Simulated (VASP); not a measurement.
# RbCl (Fm-3m) in VASP: a series of runs, part 2 of 2

VASP 6.6.1. The steps go on from the part before.

**4. Single point, PBE**

This run uses another cell than the first one, of 35.09 Å³/atom, 1.064 times its volume.

File INCAR:

```
  ALGO = Normal
  EDIFF = 1E-6
  ENCUT = 500
  GGA = PE
  GGA_COMPAT = F
  ISIF = 2
  ISMEAR = -1
  LASPH = T
  LCHARG = F
  LREAL = F
  LWAVE = F
  NBANDS = 15
  NELM = 120
  PREC = Accurate
  SIGMA = 0.05
```

File KPOINTS:

```
k-points
0
Gamma
  7 7 7
```

File POSCAR:

```
RbCl
1.0
    0.0000000000      3.2740000000      3.2740000000
    3.2740000000      0.0000000000      3.2740000000
    3.2740000000      3.2740000000      0.0000000000
Rb Cl
1 1
Direct
    0.0000000000      0.0000000000      0.0000000000
    0.5000000000      0.5000000000      0.5000000000
```

Launch:

```console
$ cat potpaw_PBE.64/Rb_sv/POTCAR potpaw_PBE.64/Cl/POTCAR > POTCAR
$ mpirun -np 1 vasp_std > vasp.out
```

Wall time 57 s (1 thread of AMD EPYC 7R13, shared host); peak memory 0.17 GiB.

The run converged. Its results:

* Free energy: -6.6581 eV
* Pressure: 1.2 GPa
* Band gap on the k mesh: 5.05 eV, direct

Levels at points of the mesh, in eV from the valence-band top:
```
           k point  band 6  band 7  band 8  band 9  band 10  band 11
(0.00, 0.00, 0.00)    0.00    0.00    0.00    5.05     8.00     8.00
```

A k mesh can miss the band edges.

**5. Single point, PBE (volume scaled by 0.98)**

File INCAR:

```
ALGO = Normal ; EDIFF = 1E-6
ENCUT = 500 ; GGA = PE
GGA_COMPAT = False ; ISIF = 2
ISMEAR = -1 ; LASPH = True
LCHARG = False ; LREAL = False
LWAVE = False ; NBANDS = 15
NELM = 120 ; PREC = Accurate
SIGMA = 0.05
```

KPOINTS is that of step 4.

File POSCAR:

```
RbCl
1.0
    0.0000000000      3.2520261836      3.2520261836
    3.2520261836      0.0000000000      3.2520261836
    3.2520261836      3.2520261836      0.0000000000
Rb Cl
1 1
Direct
    0.0000000000      0.0000000000      0.0000000000
    0.5000000000      0.5000000000      0.5000000000
```

Launch:

```console
$ cat potpaw_PBE.64/Rb_sv/POTCAR potpaw_PBE.64/Cl/POTCAR > POTCAR
$ mpirun -np 1 vasp_std > vasp.out
```

It took 67 s on 1 thread of AMD EPYC 7R13, shared host; peak memory 0.17 GiB.

The run converged. Its results:

| Quantity | Value |
| --- | --- |
| Free energy | -6.6459 eV |
| Pressure | 1.6 GPa |
| Band gap on the k mesh | 5.11 eV, direct |

Levels at points of the mesh, in eV from the valence-band top:
```tsv
k point	band 6	band 7	band 8	band 9	band 10	band 11
(0.00, 0.00, 0.00)	0.00	0.00	0.00	5.11	8.02	8.02
```

Caveat: the cell differs from its parent crystal (volume scaled by 0.98).

**6. Single point, PBE (volume scaled by 1.04)**

INCAR is that of step 5.

KPOINTS is that of step 5.

File POSCAR:

```
RbCl
1.0
    0.0000000000      3.3170838881      3.3170838881
    3.3170838881      0.0000000000      3.3170838881
    3.3170838881      3.3170838881      0.0000000000
Rb Cl
1 1
Direct
    0.0000000000      0.0000000000      0.0000000000
    0.5000000000      0.5000000000      0.5000000000
```

Potentials or basis: VASP PAW PBE potentials, release 64 (Rb_sv, Cl).

Launch:

```console
$ cat potpaw_PBE.64/Rb_sv/POTCAR potpaw_PBE.64/Cl/POTCAR > POTCAR
$ mpirun -np 1 vasp_std > vasp.out
```

OUTCAR:

```text
EDIFF = 1E-6
   ENCUT = 500
   GGA = PE
   ISIF = 2
   ISMEAR = -1
   LASPH = True
   LREAL = False
   NELM = 120
   PREC = Accurate

 ion  position               nearest neighbor table
   1  0.000  0.000  0.000-   2 3.32   2 3.32   2 3.32   2 3.32   2 3.32   2 3.32
   2  0.500  0.500  0.500-   1 3.32   1 3.32   1 3.32   1 3.32   1 3.32   1 3.32

  LATTYP: Found a face centered cubic cell.
 ALAT       =     6.6341677762

  Lattice vectors:

 A1 = (   0.0000000000,   3.3170838881,   3.3170838881)
 A2 = (   3.3170838881,   0.0000000000,   3.3170838881)
 A3 = (   3.3170838881,   3.3170838881,   0.0000000000)

Analysis of symmetry for initial positions (statically):
=====================================================================
 Subroutine PRICEL returns:
 Original cell was already a primitive cell.

 Routine SETGRP: Setting up the symmetry group for a
 face centered cubic supercell.

 Subroutine GETGRP returns: Found 48 space group operations
 (whereof 48 operations were pure point group operations)
 out of a pool of 48 trial point group operations.

[... 168 lines left out ...]
      3      -9.9952      2.00000
      4      -9.9952      2.00000
      5      -9.9952      2.00000
      6      -1.9661      2.00000
      7      -1.9661      2.00000
      8      -1.9661      2.00000
      9       2.9555      0.00000
     10       6.0106      0.00000
     11       6.0106      0.00000
     12       6.0106      0.00000
     13       6.9785      0.00000
     14       6.9785      0.00000
[... 329 lines left out ...]
      2     -13.9321      2.00000
      3     -10.1685      2.00000
      4     -10.1194      2.00000
      5      -9.9932      2.00000
      6      -2.4098      2.00000
      7      -2.2222      2.00000
      8      -2.2026      2.00000
      9       5.3878      0.00000
     10       6.0450      0.00000
     11       7.2427      0.00000
     12       7.4308      0.00000
     13       9.1873      0.00000
     14       9.2833      0.00000
     15      10.3264      0.00000

------------------------ aborting loop because EDIFF is reached ----------------------------------------

  FORCE on cell =-STRESS in cart. coord.  units (eV):
  Direction    XX          YY          ZZ          XY          YZ          ZX
  --------------------------------------------------------------------------------------
  -------------------------------------------------------------------------------------
  Total        0.1998892      0.1998892      0.1998892      0.0000000      0.0000000     -0.0000000
  in kB        4.3873329      4.3873329      4.3873329      0.0000000      0.0000000     -0.0000000
  external PRESSURE =       4.3873329 kB  Pullay stress =       0.0000000 kB

 VOLUME and BASIS-vectors are now :
 -----------------------------------------------------------------------------
  energy-cutoff  :      500.00
  volume of cell :       73.00
      direct lattice vectors                 reciprocal lattice vectors
     0.000000000  3.317083888  3.317083888    -0.150734807  0.150734807  0.150734807
     3.317083888  0.000000000  3.317083888     0.150734807 -0.150734807  0.150734807
     3.317083888  3.317083888  0.000000000     0.150734807  0.150734807 -0.150734807

 POSITION                                       TOTAL-FORCE (eV/Angst)
 -----------------------------------------------------------------------------------
      0.00000      0.00000      0.00000        -0.000000     -0.000000      0.000000
      3.31708      3.31708      3.31708         0.000000      0.000000     -0.000000
 -----------------------------------------------------------------------------------
    total drift:                                0.000000      0.000000      0.000000

  FREE ENERGIE OF THE ION-ELECTRON SYSTEM (eV)
  ---------------------------------------------------
  free  energy   TOTEN  =        -6.6724978670 eV

  energy  without entropy=       -6.6724978670  energy(sigma->0) =       -6.67249787
```

OSZICAR:

```text
N       E                     dE             d eps       ncg     rms          rms(c)
DAV:   1     0.781963815823E+02    0.78196E+02   -0.65746E+03   600   0.883E+02
DAV:   2    -0.142823787540E+01   -0.79625E+02   -0.72687E+02   830   0.168E+02
DAV:   3    -0.687102286894E+01   -0.54428E+01   -0.54162E+01   803   0.442E+01
DAV:   4    -0.704139044414E+01   -0.17037E+00   -0.17035E+00   904   0.744E+00
DAV:   5    -0.704262553922E+01   -0.12351E-02   -0.12351E-02   839   0.633E-01    0.308E+00
DAV:   6    -0.667964771427E+01    0.36298E+00   -0.50395E-01   761   0.345E+00    0.234E+00
DAV:   7    -0.665655447815E+01    0.23093E-01   -0.12187E-01   817   0.183E+00    0.142E+00
DAV:   8    -0.667075916814E+01   -0.14205E-01   -0.17122E-02   715   0.809E-01    0.179E-01
DAV:   9    -0.667183594953E+01   -0.10768E-02   -0.15389E-03   810   0.209E-01    0.103E-01
DAV:  10    -0.667247525238E+01   -0.63930E-03   -0.56549E-04   628   0.149E-01    0.169E-02
DAV:  11    -0.667249115587E+01   -0.15903E-04   -0.27729E-05   775   0.332E-02    0.121E-02
DAV:  12    -0.667249784495E+01   -0.66891E-05   -0.14024E-05   649   0.218E-02    0.398E-03
DAV:  13    -0.667249786699E+01   -0.22038E-07   -0.22213E-07   657   0.331E-03
   1 F= -.66724979E+01 E0= -.66724979E+01  d E =-.217850E-10
```

stdout:

```text
POSCAR found type information on POSCAR RbCl
 POSCAR found :  2 types and       2 ions
 scaLAPACK will be used
 LDA part: xc-table for (Slater+PW92), standard interpolation
 POSCAR, INCAR and KPOINTS ok, starting setup
 FFT: planning ... GRIDC
 FFT: planning ... GRID_SOFT
 FFT: planning ... GRID
 WAVECAR not read
 entering main loop
```

Run time: 64 s. Hardware: 1 thread of AMD EPYC 7R13, shared host; peak memory 0.17 GiB.

What came out:

* Free energy: -6.6725 eV
* Pressure: 0.4 GPa
* Band gap on the k mesh: 4.92 eV, direct

Levels at points of the mesh, in eV from the valence-band top:
| k point | band 6 | band 7 | band 8 | band 9 | band 10 | band 11 |
| --- | --- | --- | --- | --- | --- | --- |
| (0.00, 0.00, 0.00) | 0.00 | 0.00 | 0.00 | 4.92 | 7.98 | 7.98 |

Caveat: the cell differs from its parent crystal (volume scaled by 1.04).

**7. Summary**

```csv
cell,gap on the mesh (eV),pressure (GPa)
"a = 4.536 Å, angles 60.0°, 2 atoms",5.25,2.6
"a = 4.568 Å, angles 60.0°, 2 atoms",5.18,2.0
"a = 4.630 Å, angles 60.0°, 2 atoms",5.05,1.2
"a = 4.599 Å, angles 60.0°, 2 atoms",5.11,1.6
"a = 4.691 Å, angles 60.0°, 2 atoms",4.92,0.4
```

Alike in all rows: task single point; level PBE; potentials or basis VASP PAW PBE potentials, release 64 (Rb_sv, Cl); no spin polarisation; k mesh 7 × 7 × 7; cutoff (eV) 500; smearing fermi-dirac 0.05 eV.

Absolute energies hang on the potentials; compare differences alone.
